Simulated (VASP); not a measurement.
# SiO2 (P1) in VASP: single point with LDA

Aim: the single point of SiO2 with LDA.

All numbers are computed with VASP 6.6.1; they aren't measurements. Logs are shortened: lines on timing, memory, paths and dates and some standing lists are left out, and cuts for length are marked.

## Step 1: The cell of the first run

The typed cell holds 12 atoms: a = 10.058 Å, b = 5.029 Å, c = 5.029 Å, α = 123.66°, β = 123.66°, γ = 83.77°.

## Step 2: Single point, LDA

The input, INCAR:

```
  PREC = Accurate
  ENCUT = 520
  EDIFF = 1E-6
  ISMEAR = 0
  SIGMA = 0.02
  LREAL = F
  LASPH = T
  NELM = 100
  ALGO = Normal
  ISIF = 2
  LWAVE = F
  LCHARG = F
  GGA = CA
  NBANDS = 44
```

The input, KPOINTS:

```
regular mesh
0
Gamma
  6 6 6
```

The input, POSCAR:

```
SiO2
1.0
   -4.7481000000      4.7481000000      7.4880000000
    2.3740500000     -2.3740500000      3.7440000000
    2.3740500000      2.3740500000     -3.7440000000
Si O
4 8
Direct
   -0.0025029422     -0.0111939861     -0.0111156165
    0.5031506442      0.0006253832     -0.0033652454
    0.3717335364      0.2520237810      0.4985505677
    0.8773245093      0.2546760629      0.5005930150
    0.4949060870      0.6171497810      0.8685941128
    0.9975951046      0.6204711077      0.8630359007
    0.1845528095      0.2483552381      0.3760963095
    0.6914677864      0.2475774408      0.3825555089
    0.3772783596      0.1229744998      0.1199909015
    0.8823350410      0.1195383846      0.1442465592
    0.4318490296     -0.0015049581      0.6226544344
    0.9292070240      0.0012984930      0.6136220777
```

Potentials or basis: VASP PAW LDA potentials, release 64 (Si, O).

Launch:

```bash
$ cat potpaw_LDA.64/Si/POTCAR potpaw_LDA.64/O/POTCAR > POTCAR
$ mpirun -np 1 vasp_std > vasp.out
```

OUTCAR:

```text
PREC = Accurate
   ENCUT = 520
   EDIFF = 1E-6
   ISMEAR = 0
   LREAL = F
   LASPH = T
   NELM = 100
   ISIF = 2
   GGA = CA

 ion  position               nearest neighbor table
   1  0.997  0.989  0.989-   6 1.59  10 1.63   7 1.64  12 1.65   4 2.96   3 3.02   4 3.03   4 3.05

   2  0.503  0.001  0.997-  11 1.59   9 1.63   8 1.63   5 1.66   3 3.02   4 3.02   3 3.02   3 3.08

   3  0.372  0.252  0.499-   5 1.59   7 1.62  11 1.64   9 1.67   2 3.02   1 3.02   2 3.02   2 3.08

   4  0.877  0.255  0.501-  10 1.56   6 1.58  12 1.60   8 1.62   1 2.96   2 3.02   1 3.03   1 3.05

   5  0.495  0.617  0.869-   3 1.59   2 1.66
   6  0.998  0.620  0.863-   4 1.58   1 1.59
   7  0.185  0.248  0.376-   3 1.62   1 1.64
   8  0.691  0.248  0.383-   4 1.62   2 1.63
   9  0.377  0.123  0.120-   2 1.63   3 1.67
  10  0.882  0.120  0.144-   4 1.56   1 1.63
  11  0.432  0.998  0.623-   2 1.59   3 1.64
  12  0.929  0.001  0.614-   4 1.60   1 1.65

  LATTYP: Found a base centered monoclinic cell.
 ALAT       =     8.8664873321
 B/A-ratio  =     0.5355108311
 C/A-ratio  =     1.0000000000
 COS(beta)  =    -0.4264562996

  Lattice vectors:

 A1 = (   2.3740500000,  -2.3740500000,   3.7440000000)
 A2 = (  -2.3740500000,  -2.3740500000,   3.7440000000)
 A3 = (   0.0000000000,  -4.7481000000,  -7.4880000000)

Analysis of symmetry for initial positions (statically):
=====================================================================
 Subroutine PRICEL returns:
 Original cell was already a primitive cell.

 Routine SETGRP: Setting up the symmetry group for a
 base centered monoclinic supercell.

 Subroutine GETGRP returns: Found  1 space group operations
 (whereof  1 operations were pure point group operations)
 out of a pool of  4 trial point group operations.

The static configuration has the point symmetry C_1 .

Analysis of symmetry for dynamics (positions and initial velocities):
=====================================================================
 Subroutine PRICEL returns:
 Original cell was already a primitive cell.

 Routine SETGRP: Setting up the symmetry group for a
 base centered monoclinic supercell.

 Subroutine GETGRP returns: Found  1 space group operations
 (whereof  1 operations were pure point group operations)
 out of a pool of  4 trial point group operations.

The dynamic configuration has the point symmetry C_1 .

 Subroutine INISYM returns: Found  1 space group operations
 (whereof  1 operations are pure point group operations),
 and found     1 'primitive' translations

----------------------------------------------------------------------------------------

                                     Primitive cell

  volume of cell :     168.8129

  direct lattice vectors                    reciprocal lattice vectors
    -4.748100000  4.748100000  7.488000000     0.000000000  0.105305280  0.066773504
     2.374050000 -2.374050000  3.744000000     0.210610560  0.000000000  0.133547009
     2.374050000  2.374050000 -3.744000000     0.210610560  0.210610560  0.000000000

  length of vectors
    10.057785602  5.028892801  5.028892801     0.124691230  0.249382460  0.297848310

  position of ions in fractional coordinates (direct lattice)
     0.997497058  0.988806014  0.988884384
     0.503150644  0.000625383  0.996634755
     0.371733536  0.252023781  0.498550568
     0.877324509  0.254676063  0.500593015
     0.494906087  0.617149781  0.868594113
     0.997595105  0.620471108  0.863035901
     0.184552809  0.248355238  0.376096309
     0.691467786  0.247577441  0.382555509
     0.377278360  0.122974500  0.119990902
     0.882335041  0.119538385  0.144246559
     0.431849030  0.998495042  0.622654434
     0.929207024  0.001298493  0.613622078

  ion indices of the primitive-cell ions
   primitive index   ion index
                 1           1
                 2           2
                 3           3
                 4           4
                 5           5
                 6           6
                 7           7
                 8           8
                 9           9
                10          10
                11          11
                12          12

----------------------------------------------------------------------------------------

 KPOINTS: regular mesh

Automatic generation of k-mesh.
 Grid dimensions read from file:
 generate k-points for:    6    6    6

 Generating k-lattice:

  Cartesian coordinates                     Fractional coordinates (reciprocal lattice)
     0.000000000  0.017550880  0.011128917     0.166666667  0.000000000  0.000000000
     0.035101760  0.000000000  0.022257835     0.000000000  0.166666667  0.000000000
     0.035101760  0.035101760  0.000000000     0.000000000  0.000000000  0.166666667

  Length of vectors
     0.020781872  0.041563743  0.049641385

  Shift w.r.t. Gamma in fractional coordinates (k-lattice)
     0.000000000  0.000000000  0.000000000

 Subroutine IBZKPT returns following result:
 ===========================================

 Found    112 irreducible k-points:

 Following reciprocal coordinates:
            Coordinates               Weight
  0.000000  0.000000  0.000000      1.000000
  0.166667  0.000000  0.000000      2.000000
  0.333333 -0.000000  0.000000      2.000000
  0.500000  0.000000  0.000000      1.000000
  0.000000  0.166667  0.000000      2.000000
 -0.333333  0.000000  0.166667      2.000000
[... 16 lines left out ...]
  0.500000  0.333333  0.000000      2.000000
 -0.166667  0.000000  0.333333      2.000000
 [... further k-points ...]
   k-points           NKPTS =    112   k-points in BZ     NKDIM =    112   number of bands    NBANDS=     44
   number of dos      NEDOS =    301   number of ions     NIONS =     12
   total plane-waves  NPLWV = 128000
   dimension x,y,z NGX =    80 NGY =   40 NGZ =   40
   dimension x,y,z NGXF=   160 NGYF=   80 NGZF=   80
   ions per type =               4   8
   NGX,Y,Z   is equivalent  to a cutoff of  13.22, 13.22, 13.22 a.u.
   NGXF,Y,Z  is equivalent  to a cutoff of  26.45, 26.45, 26.45 a.u.
 SYSTEM =  unknown system
   PREC   = accura    normal or accurate (medium, high low for compatibility)
   ISTART =      0    job   : 0-new  1-cont  2-samecut
   ICHARG =      2    charge: 1-file 2-atom 10-const
   ISPIN  =      1    spin polarized calculation?
   LNONCOLLINEAR =      F non collinear calculations
   LSORBIT =      F    spin-orbit coupling
   LASPH  =      T    aspherical Exc in radial PAW
   ENCUT  =  520.0 eV  38.22 Ry    6.18 a.u.  18.70  9.35  9.35*2*pi/ulx,y,z
   NELM   =    100;   NELMIN=  2; NELMDL= -5     # of ELM steps
   EDIFF  = 0.1E-05   stopping-criterion for ELM
   LREAL  =      F    real-space projection
   EDIFFG = 0.1E-04   stopping-criterion for IOM
   NSW    =      0    number of steps for IOM
   IBRION =     -1    ionic relax: 0-MD 1-quasi-New 2-CG
   NFREE  =      0    steps in history (QN), initial steepest desc. (CG)
   ISIF   =      2    stress and relaxation
   ISYM   =      2    0-nonsym 1-usesym 2-fastsym
   POTIM  = 0.5000    time-step for ionic-motion
   TEBEG  =    0.0;   TEEND  =   0.0 temperature during run
   PSTRESS=    0.0 pullay stress
   NELECT =      64.0000    total number of electrons
   NUPDOWN=      -1.0000    fix difference up-down
   EMIN   =  10.00;   EMAX   =-10.00  energy-range for DOS
   EFERMI =   0.00;   METHOD = LEGACY
   ISMEAR =     0;   SIGMA  =   0.02  broadening in eV -4-tet -1-fermi 0-gaus
   EFERMI_NEDOS =   21; number of points for ismear=-14 and -15
   IALGO  =     38    algorithm
   IMIX   =      4    mixing-type and parameters
     AMIX     =   0.40;   BMIX     =  1.00
     AMIX_MAG =   1.60;   BMIX_MAG =  1.00
  volume/ion in A,a.u.               =      14.07        94.93
  Fermi-wavevector in a.u.,A,eV,Ry     =   1.184858  2.239057 19.101062  1.403888
  Thomas-Fermi vector in A             =   2.321064
   LORBIT       =      0    0 simple, 1 ext, 2 COOP (PROOUT), +10 PAW based schemes
   GGA     = CA    functional components
   LHFCALC =     F    Hartree Fock is set to
   AEXX    =    0.0000 exact exchange contribution
   IVDW    =     0    specifies the selected vdW correction
   LEPSILON=     F    determine dielectric tensor
   LRPA    =     F    only Hartree local field effects (RPA)
 non-spin polarized calculation
 Gauss-broadening in eV      SIGMA  =   0.02
  energy-cutoff  :      520.00
  volume of cell :      168.81
 maximum number of plane-waves:      4579
 NGX is ok and might be reduce to    80
   NGX = 37   NGY = 19   NGZ = 19

 number of electron      64.0000000 magnetization

 Free energy of the ion-electron system (eV)
  ---------------------------------------------------
  ext. energy  EPLUGINS =         0.00000000
  ---------------------------------------------------
  free energy    TOTEN  =      -103.33237973 eV

  energy without entropy =     -103.33237973  energy(sigma->0) =     -103.33237973

 E-fermi :  -0.1082     XC(G=0):  -9.1123

 val. band max:       -0.2492134159   @ k =   0.0000   0.0000   0.0000
 cond. band min:       5.4359866921   @ k =   0.0000   0.0000   0.0000
 fundamental gap:      5.6852001080
 Fermi energy:        -0.1082058066

 k-point     1 :       0.0000    0.0000    0.0000
  band No.  band energies     occupation
      1     -19.3730      2.00000
      2     -18.7827      2.00000
      3     -17.6977      2.00000
      4     -17.4271      2.00000
      5     -17.1289      2.00000
      6     -17.0463      2.00000
[... 36 lines left out ...]
     43      11.0144      0.00000
     44      11.1038      0.00000
[... 1040 lines left out ...]
      4     -17.5749      2.00000
      5     -17.2173      2.00000
      6     -17.1044      2.00000
[... 36 lines left out ...]
     43      10.8359      0.00000
     44      11.0581      0.00000

 [... further k-points ...]

------------------------ aborting loop because EDIFF is reached ----------------------------------------

  FORCE on cell =-STRESS in cart. coord.  units (eV):
  Direction    XX          YY          ZZ          XY          YZ          ZX
  --------------------------------------------------------------------------------------
  -------------------------------------------------------------------------------------
  Total        1.0445268     -0.6743909     -2.1530263      0.0973093      0.0435361      1.3792771
  in kB        9.9134459     -6.4005415    -20.4340459      0.9235479      0.4131941     13.0905096
  external PRESSURE =      -5.6403805 kB  Pullay stress =       0.0000000 kB

 VOLUME and BASIS-vectors are now :
 -----------------------------------------------------------------------------
  energy-cutoff  :      520.00
  volume of cell :      168.81
      direct lattice vectors                 reciprocal lattice vectors
    -4.748100000  4.748100000  7.488000000     0.000000000  0.105305280  0.066773504
     2.374050000 -2.374050000  3.744000000     0.210610560  0.000000000  0.133547009
     2.374050000  2.374050000 -3.744000000     0.210610560  0.210610560  0.000000000

 POSITION                                       TOTAL-FORCE (eV/Angst)
 -----------------------------------------------------------------------------------
     -0.04108      4.73640      7.46896         1.178891     -0.562775      1.158606
     -0.02146      4.75359      0.03853         0.387606      0.722858     -1.323536
      0.01687      2.35029      1.86054        -1.679759     -0.343081      0.143964
     -2.37258      4.74944      5.64869         0.299425     -0.052902     -1.761473
      1.17737      2.94681      2.76445         1.128322     -0.055577      1.241916
     -1.21476      5.31254      6.56183         0.559151      0.450625      0.513290
      0.60620      1.17954      0.90367        -0.805792     -0.435097      0.022657
     -1.78719      3.60360      4.67235        -0.352613     -0.971621     -0.136697
     -1.21454      1.78427      2.83623         1.103425      0.633531     -0.890695
     -3.56318      4.24807      6.51442        -1.927927     -0.916230      1.489817
      1.79823      1.15820      4.64083        -0.143327     -0.493432      0.821917
     -2.95212      5.86565      4.66536         0.252600      2.023699     -1.279766
 -----------------------------------------------------------------------------------
    total drift:                                0.000262      0.000039      0.000464

  FREE ENERGIE OF THE ION-ELECTRON SYSTEM (eV)
  ---------------------------------------------------
  free  energy   TOTEN  =      -103.3323797271 eV

  energy  without entropy=     -103.3323797271  energy(sigma->0) =     -103.33237973
```

Run time: 25 min. Hardware: 1 thread of Oxide Virtual Turin-like, shared host; peak memory 0.62 GiB.

What came out:

```
Free energy            : -103.3324 eV
Pressure               : -0.6 GPa
Largest force          : 2.603 eV/Å
Band gap on the k mesh : 5.69 eV
```

Forces in eV/Å, atoms in the order of the input:
```
Si   1.179 -0.563  1.159
Si   0.388  0.723 -1.324
Si  -1.680 -0.343  0.144
Si   0.299 -0.053 -1.761
O    1.128 -0.056  1.242
O    0.559  0.451  0.513
O   -0.806 -0.435  0.023
O   -0.353 -0.972 -0.137
O    1.103  0.634 -0.891
O   -1.928 -0.916  1.490
O   -0.143 -0.493  0.822
O    0.253  2.024 -1.280
```

Stress tensor (GPa, compression positive):
```
 0.99  0.09  1.31
 0.09 -0.64  0.04
 1.31  0.04 -2.04
```

Caveat: forces of over 1 eV/Å act on the atoms, so gaps and moduli don't describe the material at rest. A k mesh can miss the band edges.
